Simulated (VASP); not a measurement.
# BP (I-4m2) in VASP: further runs, part 2 of 2

VASP 6.6.1.

## (3) Relaxation of the atoms, PBEsol (engineering shear strain xz +0.0000, normal strain along z -0.1100)

Contents of INCAR:

```
SYSTEM = BP
PREC = Accurate ; ENCUT = 450
EDIFF = 1E-7 ; ISMEAR = 0
SIGMA = 0.05 ; LREAL = .FALSE.
LASPH = .TRUE. ; NELM = 120
ALGO = Normal ; ISIF = 2
LWAVE = .FALSE. ; LCHARG = .FALSE.
GGA = PS ; IBRION = 2
NSW = 50 ; EDIFFG = -0.01
GGA_COMPAT = .FALSE. ; NELMIN = 4
```

Contents of KPOINTS:

```
Automatic mesh
0
G
  10 10 10
  0 0 0
```

Contents of POSCAR:

```
BP
1.0
    0.0000000000      2.0113801645      2.2599777129
    2.2599777129      0.0000000000      2.2599777129
    2.2599777129      2.0113801645      0.0000000000
B P
1 1
Direct
    0.0000000000      0.0000000000      0.0000000000
    0.7500000000      0.7500000000      0.7500000000
```

Potentials or basis: VASP PAW PBE potentials, release 64 (B, P).

The run is started by

```sh
$ cat potpaw_PBE.64/B/POTCAR potpaw_PBE.64/P/POTCAR > POTCAR
$ mpirun -np 1 vasp_std > vasp.out
```

OUTCAR:

```text
SYSTEM = BP
   PREC = Accurate
   ENCUT = 450
   EDIFF = 1E-7
   ISMEAR = 0
   LREAL = .FALSE.
   LASPH = .TRUE.
   NELM = 120
   ISIF = 2
   GGA = PS
   IBRION = 2
   NSW = 50
   EDIFFG = -0.01
   NELMIN = 4

 ion  position               nearest neighbor table
   1  0.000  0.000  0.000-   2 1.89   2 1.89   2 1.89   2 1.89
   2  0.750  0.750  0.750-   1 1.89   1 1.89   1 1.89   1 1.89

  LATTYP: Found a body centered tetragonal cell.
 ALAT       =     3.1960911322
 C/A-ratio  =     1.2586500705

  Lattice vectors:

 A1 = (   0.0000000000,  -2.0113801645,   2.2599777129)
 A2 = (   0.0000000000,  -2.0113801645,  -2.2599777129)
 A3 = (   2.2599777129,   2.0113801645,   0.0000000000)

Analysis of symmetry for initial positions (statically):
=====================================================================
 Subroutine PRICEL returns:
 Original cell was already a primitive cell.

 Routine SETGRP: Setting up the symmetry group for a
[... 173 lines left out ...]
 cond. band min:       9.2505091473   @ k =   0.5000   0.0000   0.5000
 fundamental gap:      0.0605617373
 Fermi energy:         9.2106492186

 k-point     1 :       0.0000    0.0000    0.0000
  band No.  band energies     occupation
      1      -7.6862      2.00000
      2       8.6699      2.00000
      3       8.6699      2.00000
      4       9.7245      0.00000
      5      12.2472      0.00000
      6      12.9014      0.00000
      7      12.9014      0.00000
      8      18.2497      0.00000
[... 243 lines left out ...]
 k-point    24 :       0.4000    0.3000    0.0000
  band No.  band energies     occupation
      1      -4.6094      2.00000
      2       2.1964      2.00000
      3       4.6600      2.00000
      4       5.5677      2.00000
      5      11.2127      0.00000
      6      12.9706      0.00000
      7      17.7595      0.00000
      8      20.7623      0.00000

 [... further k-points ...]

------------------------ aborting loop because EDIFF is reached ----------------------------------------

  FORCE on cell =-STRESS in cart. coord.  units (eV):
  Direction    XX          YY          ZZ          XY          YZ          ZX
  --------------------------------------------------------------------------------------
  -------------------------------------------------------------------------------------
  Total        1.9433448      5.3396445      1.9433448      0.0000000      0.0000000      0.0000000
  in kB      151.5402400    416.3805690    151.5402400      0.0000000      0.0000000      0.0000000
  external PRESSURE =     239.8203497 kB  Pullay stress =       0.0000000 kB

 VOLUME and BASIS-vectors are now :
 -----------------------------------------------------------------------------
  energy-cutoff  :      450.00
  volume of cell :       20.55
      direct lattice vectors                 reciprocal lattice vectors
     0.000000000  2.011380164  2.259977713    -0.221241120  0.248585528  0.221241120
     2.259977713  0.000000000  2.259977713     0.221241120 -0.248585528  0.221241120
     2.259977713  2.011380164  0.000000000     0.221241120  0.248585528 -0.221241120

 POSITION                                       TOTAL-FORCE (eV/Angst)
 -----------------------------------------------------------------------------------
      0.00000      0.00000      0.00000         0.000000      0.000000      0.000000
      3.38997      3.01707      3.38997        -0.000000     -0.000000     -0.000000
 -----------------------------------------------------------------------------------
    total drift:                               -0.000000      0.000000     -0.000000

  FREE ENERGIE OF THE ION-ELECTRON SYSTEM (eV)
  ---------------------------------------------------
  free  energy   TOTEN  =       -13.3481651317 eV

  energy  without entropy=      -13.3479411865  energy(sigma->0) =      -13.34805316

 reached required accuracy - stopping structural energy minimisation
```

OSZICAR:

```text
N       E                     dE             d eps       ncg     rms          rms(c)
DAV:   1     0.670652174985E+01    0.67065E+01   -0.39561E+03  1632   0.820E+02
DAV:   2    -0.141270678291E+02   -0.20834E+02   -0.20109E+02  2480   0.106E+02
DAV:   3    -0.143270432358E+02   -0.19998E+00   -0.19998E+00  1960   0.136E+01
DAV:   4    -0.143275405773E+02   -0.49734E-03   -0.49734E-03  2680   0.652E-01
DAV:   5    -0.143275406476E+02   -0.70300E-07   -0.70488E-07  1960   0.759E-03    0.840E+00
DAV:   6    -0.134962008079E+02    0.83134E+00   -0.19833E+00  1952   0.799E+00    0.448E+00
DAV:   7    -0.133584946116E+02    0.13771E+00   -0.40381E-01  2536   0.387E+00    0.138E+00
DAV:   8    -0.133480280950E+02    0.10467E-01   -0.30493E-02  1720   0.122E+00    0.243E-01
DAV:   9    -0.133481301151E+02   -0.10202E-03   -0.46550E-04  2680   0.211E-01    0.140E-01
DAV:  10    -0.133481622991E+02   -0.32184E-04   -0.11189E-04  1736   0.772E-02    0.219E-02
DAV:  11    -0.133481648505E+02   -0.25515E-05   -0.22238E-06  2640   0.149E-02    0.279E-02
DAV:  12    -0.133481651248E+02   -0.27428E-06   -0.98155E-07  1848   0.645E-03    0.672E-03
DAV:  13    -0.133481651317E+02   -0.69278E-08   -0.13624E-08  1152   0.120E-03
   1 F= -.13348165E+02 E0= -.13348053E+02  d E =-.133482E+02
```

CONTCAR:

```text
BP
   1.00000000000000
     0.0000000000000000    2.0113801644999998    2.2599777129000000
     2.2599777129000000    0.0000000000000000    2.2599777129000000
     2.2599777129000000    2.0113801644999998    0.0000000000000000
  B               P
     1     1
Direct
     0.0000000000000000    0.0000000000000000    0.0000000000000000
     0.7500000000000000    0.7500000000000000    0.7500000000000000

  0.00000000E+00  0.00000000E+00  0.00000000E+00
  0.00000000E+00  0.00000000E+00  0.00000000E+00
```

Wall time 21 s (1 thread of Intel Xeon 8259CL, shared host); peak memory 0.14 GiB.

What came out:

| Quantity | Value |
| --- | --- |
| Free energy | -13.3482 eV |
| Pressure after relaxing | 24.0 GPa |
| Band gap on the k mesh | zero (bands 4 and 5 overlap by 0.82 eV) |

Final structure:
```
B P
1.0
     0.00000    2.01138    2.25998
     2.25998    0.00000    2.25998
     2.25998    2.01138    0.00000
B P
1 1
Direct
  0.00000 0.00000 0.00000
  0.75000 0.75000 0.75000
```

Levels at points of the mesh, in eV from the Fermi level:
```tsv
k point	band 1	band 2	band 3	band 4	band 5	band 6	band 7	band 8
(0.00, 0.00, 0.00)	-16.90	-0.54	-0.54	0.51	3.04	3.69	3.69	9.04
(0.50, 0.00, 0.00)	-12.99	-10.24	-2.87	-1.38	3.26	3.84	6.38	10.44
(0.50, 0.50, 0.00)	-11.75	-9.87	-4.40	-4.16	1.32	1.88	11.41	13.87
(0.50, 0.00, 0.50)	-10.41	-8.62	-5.67	-5.67	-0.12	0.04	12.93	12.93
```

Caveat: the cell differs from its parent crystal (engineering shear strain xz +0.0000, normal strain along z -0.1100); the PAW data sets were made with another functional, which shifts forces and pressure a little.

## (4) Relaxation of the atoms, PBEsol (engineering shear strain xz +0.0000, normal strain along z -0.0733)

Contents of INCAR:

```
PREC = Accurate
ENCUT = 450
EDIFF = 1E-7
ISMEAR = 0
SIGMA = 0.05
LREAL = F
LASPH = T
NELM = 120
ALGO = Normal
ISIF = 2
LWAVE = F
LCHARG = F
GGA = PS
IBRION = 2
NSW = 50
EDIFFG = -0.01
GGA_COMPAT = F
NELMIN = 4
```

Contents of KPOINTS:

```
Automatic mesh
0
Gamma
  10 10 10
```

Contents of POSCAR:

```
BP
1.0
    0.0000000000      2.0943213465      2.2599777129
    2.2599777129      0.0000000000      2.2599777129
    2.2599777129      2.0943213465      0.0000000000
B P
1 1
Direct
    0.0000000000      0.0000000000      0.0000000000
    0.7500000000      0.7500000000      0.7500000000
```

The run is started by

```sh
$ cat potpaw_PBE.64/B/POTCAR potpaw_PBE.64/P/POTCAR > POTCAR
$ mpirun -np 1 vasp_std > vasp.out
```

It took 19 s on 1 thread of Intel Xeon 8259CL, shared host; peak memory 0.14 GiB.

Results (log left out):

```yaml
Free_energy: -13.5305 eV
Pressure_after_relaxing: 14.8 GPa
Band_gap_on_the_k_mesh: zero (bands 4 and 5 overlap by 0.14 eV)
```

Stress tensor (GPa, compression positive):
```
 8.62  0.00  0.00
 0.00 27.19  0.00
 0.00  0.00  8.62
```

Final structure:
```xyz
2
Lattice="0.0000 2.0943 2.2600 2.2600 0.0000 2.2600 2.2600 2.0943 0.0000" Properties=species:S:1:pos:R:3 pbc="T T T"
B     0.0000    0.0000    0.0000
P     3.3900    3.1415    3.3900
```

Levels at points of the mesh, in eV from the Fermi level:
```
           k point  band 2  band 3  band 4  band 5  band 6  band 7
(0.00, 0.00, 0.00)   -0.57   -0.57    0.14    2.92    3.35    3.35
(0.50, 0.00, 0.00)  -10.08   -2.70   -1.71    3.35    3.94    5.44
(0.50, 0.50, 0.00)   -9.64   -4.56   -4.40    1.05    1.52   11.56
(0.50, 0.00, 0.50)   -8.87   -5.35   -5.35    0.14    0.36   12.50
```

Caveat: the cell differs from its parent crystal (engineering shear strain xz +0.0000, normal strain along z -0.0733); semilocal functionals underestimate gaps, and a narrow one can read as zero; the PAW data sets were made with another functional, which shifts forces and pressure a little.

## (5) Summary

| task | cell | cutoff (eV) | gap on the mesh (eV) | pressure (GPa) |
| --- | --- | --- | --- | --- |
| single point | a = 3.376, b = 3.196 Å, angles 61.8, 56.5, 61.8°, 2 atoms | 500 | 0.49 | -14.3 |
| relaxation of the atoms | atoms relaxed from a = 3.025, b = 3.196 Å, angles 58.1, 63.8, 58.1°, 2 atoms | 450 | none | 24.0 |
| relaxation of the atoms | atoms relaxed from a = 3.081, b = 3.196 Å, angles 58.8, 62.5, 58.8°, 2 atoms | 450 | none | 14.8 |

Alike in all rows: level PBEsol; potentials or basis VASP PAW PBE potentials, release 64 (B, P); no spin polarisation; k mesh 10 × 10 × 10; smearing gaussian 0.05 eV.

Caveats: the PAW data sets were made with another functional, which shifts forces and pressure a little; semilocal functionals underestimate gaps, and a narrow one can read as zero (at least some runs); the stress differs along the axes, from -33 to -5 GPa (at least some runs).

Absolute energies hang on the potentials; compare differences alone.

The gap in the log of VASP goes by the Fermi energy; the results here count the filled bands.